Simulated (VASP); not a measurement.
# Sn16HO32 (a cell with a defect) in VASP: a series of runs, part 2 of 4

VASP 6.6.1.

### Step 3. Single point, PBE, collinear spin

Input file INCAR:

```
SYSTEM = Sn16HO32
PREC     = Accurate       ! precision mode
ENCUT    = 520            ! plane-wave cutoff, eV
EDIFF    = 1E-6           ! SCF threshold, eV
ISMEAR   = 0              ! smearing method
SIGMA    = 0.05           ! smearing width, eV
LREAL    = Auto         
LASPH    = .TRUE.         ! aspherical terms in the spheres
NELM     = 150            ! most SCF steps
ALGO     = Normal         ! electronic algorithm
ISIF     = 2              ! what is computed and relaxed
LWAVE    = .FALSE.        ! write WAVECAR
LCHARG   = .FALSE.        ! write CHGCAR
ISPIN    = 2              ! spin polarisation
MAGMOM   = 0 0 0 0 0.5 0 0 0 0 0 0 0 0 0 0 0 0.5 0 0 0 0.5 0 0 0 0 0 0 0 0 0 0 0 0 0 0 0 0.5 0 0 0 0 0 0 0 0 0 0 0 0.5 ! initial moments
LORBIT   = 11             ! projections on sites
GGA      = PE             ! functional
NBANDS   = 242            ! bands
LUSENCCL = .FALSE.
```

Input file KPOINTS:

```
Automatic mesh
0
G
  2 2 1
  0 0 0
```

Input file POSCAR:

```
Sn16HO32
1.0
   -4.7880040000     -4.8665820000      3.2408980000
   -4.7880040000      4.8665820000      3.2408980000
   -9.5760080000      0.0000000000     -6.4817960000
Sn O H
16 32 1
Direct
    0.7486844423      0.2478729904      0.7482059946
   -0.0021355067      0.5013899753      0.4992534914
    0.2512995581      0.7469474357      0.7488413528
    0.2492325665      0.7522088406      0.2494343028
    0.4980293577     -0.0141026252     -0.0088229257
    0.5001204618     -0.0012049318      0.4993366553
    0.7566384399      0.2515296277      0.2529770085
   -0.0007990857      0.4987833238     -0.0019508595
   -0.0034513765     -0.0008252077     -0.0027597076
    0.2470638583      0.2486776068      0.7479559755
    0.5024951229      0.5052663372     -0.0026713577
    0.4986449527      0.5000683663      0.4993521236
    0.7487284292      0.7508099363      0.2483235774
    0.7541068216      0.7445185594      0.7448730676
    0.0006569678     -0.0019682071      0.5008730995
    0.2438915883      0.2557116332      0.2584926663
    0.7657194789      0.0735736251      0.9221053758
    0.0177074372      0.3273856736      0.6727974501
    0.2725848772      0.5681182894      0.9235243818
    0.2697957937      0.5746022401      0.4208819419
    0.5200391430      0.8234301999      0.1681941670
    0.5212462884      0.8238426446      0.6720302955
    0.7718930211      0.0741559132      0.4234657241
    0.0281289367      0.3229888238      0.1705706072
    0.8260641490      0.0172037620      0.6729220597
    0.0708618653      0.2701317141      0.4270518492
    0.3257757042      0.5182637182      0.6725860600
    0.3272165730      0.5184886792      0.1705886088
    0.5809510111      0.7666016815      0.9167322117
    0.5750070117      0.7712776175      0.4209197060
    0.8114195103      0.0276740220      0.1680298818
    0.0753223961      0.2677345437      0.9225226321
    0.6739869386      0.4759807065      0.8261999582
    0.9250003185      0.7293534945      0.5733330078
    0.1741027392      0.9761712039      0.8260411304
    0.1734041262      0.9828387600      0.3259505984
    0.4529752576      0.2097591931      0.0852014052
    0.4224569663      0.2285080332      0.5752800044
    0.6748686719      0.4804793507      0.3260508575
    0.9227624910      0.7289962767      0.0753318914
    0.4753628946      0.1749759202      0.8269915907
    0.7281605495      0.4239395429      0.5759608894
    0.9809563659      0.6707052646      0.8247865867
    0.9799448410      0.6742505948      0.3238296217
    0.2267179188      0.9251736410      0.0751898889
    0.2301954601      0.9212545793      0.5756761133
    0.4816103957      0.1748652370      0.3249403887
    0.7294689597      0.4210424390      0.0774150538
    0.5641968164      0.1631591521      0.1190387134
```

Potentials or basis: VASP PAW PBE potentials, release 64 (Sn_d, O, H).

Started as:

```sh
$ cat potpaw_PBE.64/Sn_d/POTCAR potpaw_PBE.64/O/POTCAR potpaw_PBE.64/H/POTCAR > POTCAR
$ mpirun -np 1 vasp_std > vasp.out
```

OUTCAR:

```text
SYSTEM = Sn16HO32
   PREC = Accurate
   ENCUT = 520
   EDIFF = 1E-6
   ISMEAR = 0
   LREAL = Auto
   LASPH = .TRUE.
   NELM = 150
   ISIF = 2
   ISPIN = 2
   LORBIT = 11
   GGA = PE

 ion  position               nearest neighbor table
   1  0.749  0.248  0.748-  42 2.09  25 2.09  18 2.09  33 2.09  17 2.09  41 2.11   5 3.24   2 3.24
                            14 3.75  15 3.76   9 3.76
   2  0.998  0.501  0.499-  34 2.06  26 2.07  42 2.09  18 2.09  20 2.10  44 2.10   1 3.24   4 3.25
                            16 3.67  14 3.70
   3  0.251  0.747  0.749-  27 2.08  22 2.09  43 2.09  35 2.09  46 2.09  19 2.12   8 3.24   6 3.24
                            12 3.76
   4  0.249  0.752  0.249-  20 2.08  44 2.09  21 2.09  36 2.10  45 2.10  28 2.13   5 3.24   2 3.25
                            16 3.73
   5  0.498  0.986  0.991-  29 2.01  41 2.06  45 2.07  17 2.10  21 2.10  37 2.19   1 3.24   4 3.24
                            11 3.61  14 3.71  10 3.74   9 3.76
   6  0.500  0.999  0.499-  38 2.09  30 2.09  22 2.09  46 2.09  23 2.10  47 2.10   3 3.24   7 3.25
                            16 3.74
   7  0.757  0.252  0.253-  39 2.06  23 2.07  24 2.09  31 2.11  48 2.11  47 2.12   8 3.24   6 3.25
                            16 3.71  15 3.74  13 3.75  12 3.75
   8  0.999  0.499  0.998-  43 2.08  48 2.09  32 2.09  19 2.09  40 2.10  24 2.11   3 3.24   7 3.24
                            11 3.75
   9  0.997  0.999  0.997-  32 2.08  40 2.09  35 2.09  17 2.09  45 2.10  31 2.11  13 3.24  10 3.24
[... 20 lines left out ...]
  22  0.521  0.824  0.672-  14 2.09   3 2.09   6 2.09
[... 12 lines left out ...]
  35  0.174  0.976  0.826-   9 2.09   3 2.09  10 2.10
  36  0.173  0.983  0.326-  16 2.09  15 2.09   4 2.10
  37  0.453  0.210  0.085-  49 1.00   5 2.19  11 2.22  16 2.25
  38  0.422  0.229  0.575-   6 2.09  10 2.09  12 2.10
  39  0.675  0.480  0.326-   7 2.06  13 2.09  12 2.10
  40  0.923  0.729  0.075-   9 2.09  13 2.09   8 2.10
  41  0.475  0.175  0.827-   5 2.06  10 2.10   1 2.11
  42  0.728  0.424  0.576-   1 2.09  12 2.09   2 2.09
  43  0.981  0.671  0.825-   8 2.08   3 2.09  14 2.09
  44  0.980  0.674  0.324-   4 2.09  13 2.09   2 2.10
  45  0.227  0.925  0.075-   5 2.07   4 2.10   9 2.10
  46  0.230  0.921  0.576-  15 2.08   6 2.09   3 2.09
  47  0.482  0.175  0.325-  16 2.08   6 2.10   7 2.12
  48  0.729  0.421  0.077-   8 2.09  11 2.10   7 2.11
  49  0.564  0.163  0.119-  37 1.00

  LATTYP: Found a base centered monoclinic cell.
 ALAT       =    11.5634600618
 B/A-ratio  =     0.8417172670
 C/A-ratio  =     1.0000000000
 COS(beta)  =    -0.3715870834

  Lattice vectors:

 A1 = (   4.7880040000,   4.8665820000,  -3.2408980000)
 A2 = (   4.7880040000,  -4.8665820000,  -3.2408980000)
 A3 = (  -9.5760080000,   0.0000000000,  -6.4817960000)

Analysis of symmetry for initial positions (statically):
=====================================================================
 Subroutine PRICEL returns:
 Original cell was already a primitive cell.

 Routine SETGRP: Setting up the symmetry group for a
 base centered monoclinic supercell.

 Subroutine GETGRP returns: Found  1 space group operations
 (whereof  1 operations were pure point group operations)
 out of a pool of  4 trial point group operations.

The static configuration has the point symmetry C_1 .

Analysis of symmetry for dynamics (positions and initial velocities):
=====================================================================
 Subroutine PRICEL returns:
 Original cell was already a primitive cell.

 Routine SETGRP: Setting up the symmetry group for a
 base centered monoclinic supercell.

 Subroutine GETGRP returns: Found  1 space group operations
[... 205 lines left out ...]
   ISMEAR =     0;   SIGMA  =   0.05  broadening in eV -4-tet -1-fermi 0-gaus
   EFERMI_NEDOS =   21; number of points for ismear=-14 and -15
   IALGO  =     38    algorithm
   IMIX   =      4    mixing-type and parameters
     AMIX     =   0.40;   BMIX     =  1.00
     AMIX_MAG =   1.60;   BMIX_MAG =  1.00
  volume/ion in A,a.u.               =      12.33        83.20
  Fermi-wavevector in a.u.,A,eV,Ry     =   1.446801  2.734058 28.480177  2.093234
  Thomas-Fermi vector in A             =   2.564829
   LORBIT       =     11    0 simple, 1 ext, 2 COOP (PROOUT), +10 PAW based schemes
   GGA     = PE    functional components
   LHFCALC =     F    Hartree Fock is set to
   AEXX    =    0.0000 exact exchange contribution
   IVDW    =     0    specifies the selected vdW correction
   LEPSILON=     F    determine dielectric tensor
   LRPA    =     F    only Hartree local field effects (RPA)
 spin polarized calculation
 Gauss-broadening in eV      SIGMA  =   0.05
  energy-cutoff  :      520.00
  volume of cell :      604.13
 maximum number of plane-waves:     16280
   NGX = 29   NGY = 29   NGZ = 43

 number of electron     416.9999957 magnetization       0.0015881

 Free energy of the ion-electron system (eV)
  ---------------------------------------------------
  ext. energy  EPLUGINS =         0.00000000
  ---------------------------------------------------
  free energy    TOTEN  =      -301.63925205 eV

  energy without entropy =     -301.62139784  energy(sigma->0) =     -301.63032495

 E-fermi :   8.2290     XC(G=0): -10.9978

 val. band max:        8.2226600275   @ k =   0.0000   0.5000   0.0000
 cond. band min:       8.2515366603   @ k =   0.5000   0.0000   0.0000
 fundamental gap:      0.0288766329
 Fermi energy:         8.2290121092

 spin component 1

 k-point     1 :       0.0000    0.0000    0.0000
  band No.  band energies     occupation
      1     -15.6942      1.00000
      2     -15.4108      1.00000
      3     -15.3609      1.00000
      4     -15.3494      1.00000
      5     -15.3014      1.00000
      6     -15.2774      1.00000
[... 881 lines left out ...]
    219      10.3157      0.00000
    220      10.3286      0.00000
 Fermi energy:         8.2290121092

 spin component 2

 k-point     1 :       0.0000    0.0000    0.0000
  band No.  band energies     occupation
      1     -15.6941      1.00000
      2     -15.4108      1.00000
      3     -15.3609      1.00000
      4     -15.3493      1.00000
      5     -15.3014      1.00000
      6     -15.2774      1.00000
[... 881 lines left out ...]
    219      10.3157      0.00000
    220      10.3287      0.00000
 [bands above 220 left out]

------------------------ aborting loop because EDIFF is reached ----------------------------------------

  FORCE on cell =-STRESS in cart. coord.  units (eV):
  Direction    XX          YY          ZZ          XY          YZ          ZX
  --------------------------------------------------------------------------------------
  -------------------------------------------------------------------------------------
  Total       15.5374887      8.2816598     14.9399229     -4.2370857      0.0213989      0.3055013
  in kB       41.2057201     21.9631216     39.6209641    -11.2368330      0.0567503      0.8101953
  external PRESSURE =      34.2632686 kB  Pullay stress =       0.0000000 kB

 VOLUME and BASIS-vectors are now :
 -----------------------------------------------------------------------------
  energy-cutoff  :      520.00
  volume of cell :      604.13
      direct lattice vectors                 reciprocal lattice vectors
    -4.788004000 -4.866582000  3.240898000    -0.052213824 -0.102741513  0.077139114
    -4.788004000  4.866582000  3.240898000    -0.052213824  0.102741513  0.077139114
    -9.576008000  0.000000000 -6.481796000    -0.052213824  0.000000000 -0.077139114

 POSITION                                       TOTAL-FORCE (eV/Angst)
 -----------------------------------------------------------------------------------
    -11.93635     -2.43724     -1.61998         0.003109     -0.001651     -0.002688
    -11.95929     -2.41613      1.62287        -0.002023      0.005418     -0.006414
    -11.95052      2.41211     -1.61862        -0.011967     -0.008602     -0.004038
     -7.18349      2.44778      1.62879        -0.002834      0.004043     -0.003609
    -16.59657      2.37425     -1.61535        -0.005161      0.003386      0.011029
    -11.95847      2.42684      1.62123        -0.003337      0.001493     -0.005305
[... 41 lines left out ...]
     -6.24998     -1.50098      3.22690         0.010144      0.003596     -0.014470
     -4.62250     -1.95168      1.58570        -0.062315     -0.084087     -0.001956
 -----------------------------------------------------------------------------------
    total drift:                               -0.039823     -0.013950     -0.041923

  FREE ENERGIE OF THE ION-ELECTRON SYSTEM (eV)
  ---------------------------------------------------
  free  energy   TOTEN  =      -301.6392520535 eV

  energy  without entropy=     -301.6213978396  energy(sigma->0) =     -301.63032495

 total charge

# of ion       s       p       d       tot
------------------------------------------
    1        0.899   1.019  10.325  12.243
    2        0.898   1.030  10.334  12.262
    3        0.899   1.016  10.322  12.237
    4        0.902   1.010  10.317  12.228
    5        0.910   1.050  10.338  12.299
    6        0.898   1.019  10.324  12.241
[... 41 lines left out ...]
   48        1.567   3.470   0.000   5.038
   49        0.581   0.118   0.000   0.699
--------------------------------------------------
tot         65.132 127.885 165.208 358.226

 magnetization (x)

# of ion       s       p       d       tot
------------------------------------------
    1        0.000   0.000   0.000   0.000
    2        0.000   0.000   0.000   0.000
    3        0.000   0.000   0.000   0.000
    4        0.000   0.000   0.000   0.000
    5        0.000   0.000   0.000   0.000
    6        0.000   0.000   0.000   0.000
[... 41 lines left out ...]
   48        0.000  -0.000   0.000  -0.000
   49        0.000  -0.000   0.000  -0.000
--------------------------------------------------
tot          0.000   0.000   0.000   0.000
```

It took 3.5 min on 1 × NVIDIA H100 80GB with 1 thread of AMD EPYC 7R13 (Zen 3), shared host; peak memory 2 GiB.

What came out:

* Free energy: -301.6393 eV
* Pressure: 3.4 GPa
* Largest force: 0.105 eV/Å
* Net moment: 0.00 μB per cell
* Valence electrons inside the program's atomic spheres: Sn 12.24, 12.26, 12.23, 12.30, 12.25, 12.27 (each value once); O 5.04, 5.05, 5.06, 5.08, 5.03, 5.13 (each value once); H 0.70

Forces in eV/Å, atoms in the order of the input:
```
Sn   0.003 -0.002 -0.003
Sn  -0.002  0.005 -0.006
Sn  -0.012 -0.009 -0.004
Sn  -0.003  0.004 -0.004
Sn  -0.005  0.003  0.011
Sn  -0.003  0.001 -0.005
Sn  -0.003 -0.004 -0.001
Sn   0.017 -0.005  0.004
Sn   0.010 -0.001  0.010
Sn  -0.002  0.000 -0.004
Sn   0.008  0.000 -0.003
Sn  -0.002  0.000 -0.006
Sn  -0.012  0.001 -0.004
Sn  -0.002 -0.002 -0.019
Sn  -0.005 -0.004  0.001
Sn   0.004 -0.013  0.009
O   -0.017 -0.005 -0.008
O   -0.006 -0.016  0.001
O    0.001  0.002 -0.003
O   -0.002 -0.013 -0.002
O   -0.015 -0.008  0.000
O   -0.003 -0.010 -0.001
O   -0.010 -0.013 -0.007
O   -0.002 -0.010  0.009
O   -0.007  0.020 -0.002
O   -0.015  0.019 -0.022
O   -0.006  0.012 -0.004
O   -0.014  0.017  0.000
O    0.002  0.000  0.019
O   -0.009  0.015  0.005
O   -0.005  0.015  0.007
O   -0.006  0.010 -0.009
O    0.013 -0.015  0.005
O    0.010 -0.010  0.012
O    0.006 -0.012  0.005
O    0.012 -0.018  0.001
O    0.047  0.063 -0.002
O    0.016 -0.013  0.006
O    0.001 -0.006  0.002
O    0.006 -0.008 -0.002
O    0.007  0.017  0.008
O    0.013  0.014  0.005
O    0.013  0.010  0.004
O    0.010  0.014  0.004
O    0.009  0.017 -0.009
O    0.008  0.012  0.008
O    0.005  0.005  0.011
O    0.010  0.004 -0.014
H   -0.062 -0.084 -0.002
```

Stress tensor (GPa, compression positive):
```
 4.12 -1.12  0.08
-1.12  2.20  0.01
 0.08  0.01  3.96
```

Levels at points of the mesh, in eV from the Fermi level:
Spin up:
| k point | band 206 | band 207 | band 208 | band 209 | band 210 | band 211 |
| --- | --- | --- | --- | --- | --- | --- |
| (0.00, 0.00, 0.00) | -3.15 | -3.11 | -2.67 | -2.03 | 1.00 | 1.04 |
| (0.50, 0.00, 0.00) | -3.19 | -2.98 | -2.95 | 0.02 | 0.06 | 1.07 |
| (0.00, 0.50, 0.00) | -3.18 | -2.97 | -2.94 | -0.01 | 0.04 | 1.01 |
| (0.50, 0.50, 0.00) | -3.19 | -3.13 | -3.10 | 0.93 | 1.00 | 1.11 |
Spin down:
| k point | band 206 | band 207 | band 208 | band 209 | band 210 | band 211 |
| --- | --- | --- | --- | --- | --- | --- |
| (0.00, 0.00, 0.00) | -3.15 | -3.11 | -2.67 | -2.03 | 1.00 | 1.04 |
| (0.50, 0.00, 0.00) | -3.19 | -2.98 | -2.95 | 0.02 | 0.06 | 1.07 |
| (0.00, 0.50, 0.00) | -3.18 | -2.97 | -2.94 | -0.01 | 0.04 | 1.01 |
| (0.50, 0.50, 0.00) | -3.19 | -3.13 | -3.10 | 0.93 | 1.01 | 1.11 |

Caveat: the k points lie up to 0.59 Å⁻¹ apart; spin-orbit coupling is left out, which moves the levels of the heavy elements.

[end of part 2 of 4]
